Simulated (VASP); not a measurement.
# PbO (rocksalt type) (Fm-3m) in VASP: notebook

The runs below take PbO (rocksalt type) through single point, relaxation of cell and atoms, with PBE.

All numbers are computed with VASP 6.6.1; they aren't measurements. Logs are shortened: lines on timing, memory, paths and dates and some standing lists are left out, and cuts for length are marked.

## (1) The cell of the first run

Symmetry: Fm-3m, No. 225, cubic system. The conventional cell has a = 5.368 Å, b = 5.368 Å, c = 5.368 Å, α = 90.00°, β = 90.00°, γ = 90.00°. Pb (site symmetry m-3m) has 6 O at 2.68 Å within 3.5 Å. Within 3.5 Å of O (site symmetry m-3m) lie 6 Pb at 2.68 Å.

## (2) Single point, PBE (volume scaled by 1.06)

INCAR

```
ALGO = Normal
EDIFF = 1E-6
ENCUT = 520
GGA = PE
ISIF = 2
ISMEAR = -1
LASPH = T
LCHARG = F
LREAL = F
LWAVE = F
NBANDS = 17
NELM = 80
PREC = Accurate
SIGMA = 0.05
```

KPOINTS

```
k-points
0
Gamma
  12 12 12
```

POSCAR

```
PbO
1.0
    0.0000000000      2.6839238342      2.6839238342
    2.6839238342      0.0000000000      2.6839238342
    2.6839238342      2.6839238342      0.0000000000
Pb O
1 1
Direct
    0.0000000000      0.0000000000      0.0000000000
    0.5000000000      0.5000000000      0.5000000000
```

Potentials or basis: VASP PAW PBE potentials, release 64 (Pb_d, O).

Command:

```bash
> cat potpaw_PBE.64/Pb_d/POTCAR potpaw_PBE.64/O/POTCAR > POTCAR
> mpirun -np 1 vasp_std > vasp.out
```

OUTCAR:

```text
EDIFF = 1E-6
   ENCUT = 520
   GGA = PE
   ISIF = 2
   ISMEAR = -1
   LASPH = T
   LREAL = F
   NELM = 80
   PREC = Accurate

 ion  position               nearest neighbor table
   1  0.000  0.000  0.000-   2 2.68   2 2.68   2 2.68   2 2.68   2 2.68   2 2.68
   2  0.500  0.500  0.500-   1 2.68   1 2.68   1 2.68   1 2.68   1 2.68   1 2.68

  LATTYP: Found a face centered cubic cell.
 ALAT       =     5.3678476684

  Lattice vectors:

 A1 = (   0.0000000000,   2.6839238342,   2.6839238342)
 A2 = (   2.6839238342,   0.0000000000,   2.6839238342)
 A3 = (   2.6839238342,   2.6839238342,   0.0000000000)

Analysis of symmetry for initial positions (statically):
=====================================================================
 Subroutine PRICEL returns:
 Original cell was already a primitive cell.

 Routine SETGRP: Setting up the symmetry group for a
 face centered cubic supercell.

 Subroutine GETGRP returns: Found 48 space group operations
 (whereof 48 operations were pure point group operations)
 out of a pool of 48 trial point group operations.

The static configuration has the point symmetry O_h .

Analysis of symmetry for dynamics (positions and initial velocities):
=====================================================================
 Subroutine PRICEL returns:
 Original cell was already a primitive cell.

 Routine SETGRP: Setting up the symmetry group for a
 face centered cubic supercell.

 Subroutine GETGRP returns: Found 48 space group operations
 (whereof 48 operations were pure point group operations)
 out of a pool of 48 trial point group operations.

The dynamic configuration has the point symmetry O_h .

 Subroutine INISYM returns: Found 48 space group operations
 (whereof 48 operations are pure point group operations),
 and found     1 'primitive' translations

----------------------------------------------------------------------------------------

                                     Primitive cell

  volume of cell :      38.6670

  direct lattice vectors                    reciprocal lattice vectors
     0.000000000  2.683923834  2.683923834    -0.186294407  0.186294407  0.186294407
     2.683923834  0.000000000  2.683923834     0.186294407 -0.186294407  0.186294407
     2.683923834  2.683923834  0.000000000     0.186294407  0.186294407 -0.186294407

  length of vectors
     3.795641487  3.795641487  3.795641487     0.322671379  0.322671379  0.322671379

  position of ions in fractional coordinates (direct lattice)
[... 8 lines left out ...]
----------------------------------------------------------------------------------------

 KPOINTS: k-points

Automatic generation of k-mesh.
 Grid dimensions read from file:
 generate k-points for:   12   12   12

 Generating k-lattice:

  Cartesian coordinates                     Fractional coordinates (reciprocal lattice)
    -0.015524534  0.015524534  0.015524534     0.083333333  0.000000000  0.000000000
     0.015524534 -0.015524534  0.015524534     0.000000000  0.083333333  0.000000000
     0.015524534  0.015524534 -0.015524534     0.000000000  0.000000000  0.083333333

  Length of vectors
     0.026889282  0.026889282  0.026889282

  Shift w.r.t. Gamma in fractional coordinates (k-lattice)
     0.000000000  0.000000000  0.000000000

 Subroutine IBZKPT returns following result:
 ===========================================

 Found     72 irreducible k-points:

 Following reciprocal coordinates:
            Coordinates               Weight
  0.000000  0.000000  0.000000      1.000000
  0.083333  0.000000  0.000000      8.000000
  0.166667  0.000000  0.000000      8.000000
  0.250000  0.000000  0.000000      8.000000
  0.333333  0.000000  0.000000      8.000000
  0.416667  0.000000  0.000000      8.000000
[... 16 lines left out ...]
  0.500000  0.166667  0.000000     24.000000
 -0.416667  0.166667  0.000000     24.000000
 [... further k-points ...]
   k-points           NKPTS =     72   k-points in BZ     NKDIM =     72   number of bands    NBANDS=     17
   number of dos      NEDOS =    301   number of ions     NIONS =      2
   total plane-waves  NPLWV =  21952
   dimension x,y,z NGX =    28 NGY =   28 NGZ =   28
   dimension x,y,z NGXF=    56 NGYF=   56 NGZF=   56
   ions per type =               1   1
   NGX,Y,Z   is equivalent  to a cutoff of  12.26, 12.26, 12.26 a.u.
   NGXF,Y,Z  is equivalent  to a cutoff of  24.53, 24.53, 24.53 a.u.
 SYSTEM =  unknown system
   PREC   = accura    normal or accurate (medium, high low for compatibility)
   ISTART =      0    job   : 0-new  1-cont  2-samecut
   ICHARG =      2    charge: 1-file 2-atom 10-const
   ISPIN  =      1    spin polarized calculation?
   LNONCOLLINEAR =      F non collinear calculations
   LSORBIT =      F    spin-orbit coupling
   LASPH  =      T    aspherical Exc in radial PAW
   ENCUT  =  520.0 eV  38.22 Ry    6.18 a.u.   7.06  7.06  7.06*2*pi/ulx,y,z
   NELM   =     80;   NELMIN=  2; NELMDL= -5     # of ELM steps
   EDIFF  = 0.1E-05   stopping-criterion for ELM
   LREAL  =      F    real-space projection
[... 7 lines left out ...]
   TEBEG  =    0.0;   TEEND  =   0.0 temperature during run
   PSTRESS=    0.0 pullay stress
   NELECT =      20.0000    total number of electrons
   NUPDOWN=      -1.0000    fix difference up-down
   EMIN   =  10.00;   EMAX   =-10.00  energy-range for DOS
   EFERMI =   0.00;   METHOD = LEGACY
   ISMEAR =    -1;   SIGMA  =   0.05  broadening in eV -4-tet -1-fermi 0-gaus
   EFERMI_NEDOS =   21; number of points for ismear=-14 and -15
   IALGO  =     38    algorithm
   IMIX   =      4    mixing-type and parameters
     AMIX     =   0.40;   BMIX     =  1.00
     AMIX_MAG =   1.60;   BMIX_MAG =  1.00
  volume/ion in A,a.u.               =      19.33       130.47
  Fermi-wavevector in a.u.,A,eV,Ry     =   1.314129  2.483344 23.496375  1.726935
  Thomas-Fermi vector in A             =   2.444403
   LORBIT       =      0    0 simple, 1 ext, 2 COOP (PROOUT), +10 PAW based schemes
   GGA     = PE    functional components
   LHFCALC =     F    Hartree Fock is set to
   AEXX    =    0.0000 exact exchange contribution
   IVDW    =     0    specifies the selected vdW correction
   LEPSILON=     F    determine dielectric tensor
   LRPA    =     F    only Hartree local field effects (RPA)
 non-spin polarized calculation
  energy-cutoff  :      520.00
  volume of cell :       38.67
 maximum number of plane-waves:      1056
   NGX = 15   NGY = 15   NGZ = 15

 number of electron      20.0000000 magnetization

 Free energy of the ion-electron system (eV)
  ---------------------------------------------------
  ext. energy  EPLUGINS =         0.00000000
  ---------------------------------------------------
  free energy    TOTEN  =       -10.35586763 eV

  energy without entropy =      -10.35563432  energy(sigma->0) =      -10.35575098

 E-fermi :   5.7237     XC(G=0): -10.2157

 val. band max:        5.5700426368   @ k =   0.5000   0.0000   0.0000
 cond. band min:       5.8261707052   @ k =   0.5000   0.0000   0.0000
 fundamental gap:      0.2561280683
 Fermi energy:         5.7236608976

 k-point     1 :       0.0000    0.0000    0.0000
  band No.  band energies     occupation
      1     -11.5385      2.00000
      2     -10.8262      2.00000
      3     -10.8262      2.00000
      4     -10.8262      2.00000
      5     -10.7205      2.00000
      6     -10.7205      2.00000
[... 9 lines left out ...]
     16      16.6769      0.00000
     17      16.6769      0.00000

 k-point     2 :       0.0833    0.0000    0.0000
  band No.  band energies     occupation
      1     -11.5067      2.00000
      2     -10.8258      2.00000
      3     -10.8214      2.00000
      4     -10.8214      2.00000
      5     -10.7224      2.00000
      6     -10.7224      2.00000
[... 9 lines left out ...]
     16      16.9014      0.00000
     17      17.8855      0.00000

 k-point     3 :       0.1667    0.0000    0.0000
  band No.  band energies     occupation
      1     -11.4190      2.00000
      2     -10.8251      2.00000
      3     -10.8110      2.00000
      4     -10.8110      2.00000
      5     -10.7250      2.00000
      6     -10.7250      2.00000
[... 9 lines left out ...]
     16      17.4314      0.00000
     17      19.0541      0.00000

 k-point     4 :       0.2500    0.0000    0.0000
  band No.  band energies     occupation
      1     -11.2953      2.00000
      2     -10.8245      2.00000
      3     -10.8052      2.00000
      4     -10.8052      2.00000
      5     -10.7199      2.00000
      6     -10.7199      2.00000
[... 9 lines left out ...]
     16      18.1078      0.00000
     17      19.9165      0.00000

 k-point     5 :       0.3333    0.0000    0.0000
  band No.  band energies     occupation
      1     -11.1665      2.00000
      2     -10.8252      2.00000
      3     -10.8091      2.00000
      4     -10.8091      2.00000
      5     -10.7049      2.00000
      6     -10.7049      2.00000
[... 9 lines left out ...]
     16      18.8651      0.00000
     17      19.9898      0.00000

 k-point     6 :       0.4167    0.0000    0.0000
  band No.  band energies     occupation
      1     -11.0668      2.00000
      2     -10.8281      2.00000
      3     -10.8158      2.00000
      4     -10.8158      2.00000
      5     -10.6900      2.00000
      6     -10.6900      2.00000
[... 9 lines left out ...]
     16      19.6097      0.00000
     17      19.6097      0.00000
[... 281 lines left out ...]
 k-point    21 :       0.3333    0.1667    0.0000
  band No.  band energies     occupation
      1     -11.4460      2.00000
      2     -10.8436      2.00000
      3     -10.7719      2.00000
      4     -10.7671      2.00000
      5     -10.6885      2.00000
      6     -10.4758      2.00000
[... 9 lines left out ...]
     16      20.3240      0.00000
     17      21.2257      0.00000

 k-point    22 :       0.4167    0.1667    0.0000
  band No.  band energies     occupation
      1     -11.4250      2.00000
      2     -10.8339      2.00000
      3     -10.7758      2.00000
      4     -10.7623      2.00000
      5     -10.6799      2.00000
      6     -10.3822      2.00000
[... 9 lines left out ...]
     16      20.6066      0.00000
     17      20.8444      0.00000

 k-point    23 :       0.5000    0.1667    0.0000
  band No.  band energies     occupation
      1     -11.3998      2.00000
      2     -10.8226      2.00000
      3     -10.7824      2.00000
      4     -10.7624      2.00000
      5     -10.6805      2.00000
      6     -10.3283      2.00000
[... 9 lines left out ...]
     16      20.3351      0.00000
     17      20.9253      0.00000

 k-point    24 :      -0.4167    0.1667    0.0000
  band No.  band energies     occupation
      1     -11.3738      2.00000
      2     -10.8141      2.00000
      3     -10.7863      2.00000
      4     -10.7672      2.00000
      5     -10.6938      2.00000
      6     -10.3336      2.00000
[... 9 lines left out ...]
     16      19.5650      0.00000
     17      21.2436      0.00000

 [... further k-points ...]

------------------------ aborting loop because EDIFF is reached ----------------------------------------

  FORCE on cell =-STRESS in cart. coord.  units (eV):
  Direction    XX          YY          ZZ          XY          YZ          ZX
  --------------------------------------------------------------------------------------
  -------------------------------------------------------------------------------------
  Total       -1.0846637     -1.0846637     -1.0846637      0.0000000      0.0000000      0.0000000
  in kB      -44.9433173    -44.9433173    -44.9433173      0.0000000      0.0000000      0.0000000
  external PRESSURE =     -44.9433173 kB  Pullay stress =       0.0000000 kB

 VOLUME and BASIS-vectors are now :
 -----------------------------------------------------------------------------
  energy-cutoff  :      520.00
  volume of cell :       38.67
      direct lattice vectors                 reciprocal lattice vectors
     0.000000000  2.683923834  2.683923834    -0.186294407  0.186294407  0.186294407
     2.683923834  0.000000000  2.683923834     0.186294407 -0.186294407  0.186294407
     2.683923834  2.683923834  0.000000000     0.186294407  0.186294407 -0.186294407

 POSITION                                       TOTAL-FORCE (eV/Angst)
 -----------------------------------------------------------------------------------
      0.00000      0.00000      0.00000        -0.000000      0.000000     -0.000000
      2.68392      2.68392      2.68392         0.000000      0.000000      0.000000
 -----------------------------------------------------------------------------------
    total drift:                                0.000000      0.000000      0.000000

  FREE ENERGIE OF THE ION-ELECTRON SYSTEM (eV)
  ---------------------------------------------------
  free  energy   TOTEN  =       -10.3558676310 eV

  energy  without entropy=      -10.3556343228  energy(sigma->0) =      -10.35575098
```

Run time: 18 s. Hardware: 1 thread of Intel Xeon 6975P-C (Granite Rapids), shared host; peak memory 0.18 GiB.

Results:

| Quantity | Value |
| --- | --- |
| Free energy | -10.3559 eV |
| Pressure | -4.5 GPa |
| Band gap on the k mesh | 0.26 eV, direct |

Caveat: the cell differs from its parent crystal (volume scaled by 1.06); spin-orbit coupling is left out, which moves the levels of the heavy elements. A k mesh can miss the band edges.

## (3) Relaxation of cell and atoms, PBE

This run uses another cell than the first one, of 12.38 Å³/atom, 0.640 times its volume.

INCAR

```
SYSTEM = PbO
ALGO     = Normal         ! electronic algorithm
EDIFF    = 1E-6           ! SCF threshold, eV
EDIFFG   = -0.005         ! ionic threshold
ENCUT    = 600            ! plane-wave cutoff, eV
GGA      = PE             ! functional
IBRION   = 2              ! ionic algorithm
ISIF     = 3              ! what is computed and relaxed
ISMEAR   = -1             ! smearing method
LASPH    = .True.         ! aspherical terms in the spheres
LCHARG   = .False.        ! write CHGCAR
LREAL    = .False.        ! projectors in reciprocal space
LWAVE    = .False.        ! write WAVECAR
NELM     = 100            ! most SCF steps
NSW      = 100            ! ionic steps
PREC     = Accurate       ! precision mode
SIGMA    = 0.05           ! smearing width, eV
```

KPOINTS

```
k-points
0
Gamma
  12 12 12
  0 0 0
```

POSCAR

```
PbO
1.0
    0.0000000000      2.3131666536      2.3131666536
    2.3131666536      0.0000000000      2.3131666536
    2.3131666536      2.3131666536      0.0000000000
Pb O
1 1
Direct
    0.0000000000      0.0000000000      0.0000000000
    0.5000000000      0.5000000000      0.5000000000
```

Potentials or basis: VASP PAW PBE potentials, release 64 (Pb_d, O).

Command:

```bash
> cat potpaw_PBE.64/Pb_d/POTCAR potpaw_PBE.64/O/POTCAR > POTCAR
> mpirun -np 1 vasp_std > vasp.out
```

Wall time 58 s (1 thread of Intel Xeon 6975P-C (Granite Rapids), shared host); peak memory 0.18 GiB.

Results (log left out):

| Quantity | Value |
| --- | --- |
| Free energy | -10.3692 eV |
| Relaxed volume | 18.16 Å³/atom |
| Relaxed cell | a = 3.717 Å, b = 3.717 Å, c = 3.717 Å, α = 60.00°, β = 60.00°, γ = 60.00° |
| Space group after relaxing (to 0.05 Å) | Fm-3m (No. 225) |
| Energy gained by relaxing | 1036.4 meV/atom |
| Ionic steps | 5 |
| Pressure after relaxing | 0.0 GPa |
| Band gap on the k mesh | 0.42 eV, indirect (least direct gap 0.47 eV) |

The path:
| step | energy change (eV) | largest force (eV/Å) | pressure (GPa) | volume (Å³) |
| --- | --- | --- | --- | --- |
| 1 | 0.0000 | 0.0000 | 80.76 | 24.75 |
| 2 | -0.6441 | 0.0000 | -19.40 | 54.51 |
| 3 | -2.0681 | 0.0000 | -1.88 | 37.09 |
| 4 | -2.0721 | 0.0000 | -0.76 | 36.62 |
| 5 | -2.0728 | 0.0000 | 0.01 | 36.31 |

Final structure:
```
CELL_PARAMETERS angstrom
0.00000 2.62826 2.62826
2.62826 0.00000 2.62826
2.62826 2.62826 0.00000
ATOMIC_POSITIONS crystal
Pb 0.00000 0.00000 0.00000
O 0.50000 0.50000 0.50000
```

Levels at points of the mesh, in eV from the valence-band top:
| k point | band 7 | band 8 | band 9 | band 10 | band 11 | band 12 | band 13 | band 14 |
| --- | --- | --- | --- | --- | --- | --- | --- | --- |
| (0.00, 0.00, 0.00) | -7.46 | -2.28 | -2.28 | -2.28 | 8.18 | 8.18 | 8.18 | 10.40 |
| (0.50, 0.00, 0.00) | -8.39 | -1.89 | -1.89 | -0.05 | 0.42 | 4.98 | 4.98 | 10.06 |
| (0.50, 0.50, 0.00) | -6.04 | -5.15 | -3.26 | -3.26 | 4.00 | 6.25 | 6.25 | 6.62 |

Caveat: the volume moved by over 15 % at a fixed basis, so the end points are rough; spin-orbit coupling is left out, which moves the levels of the heavy elements. A k mesh can miss the band edges.
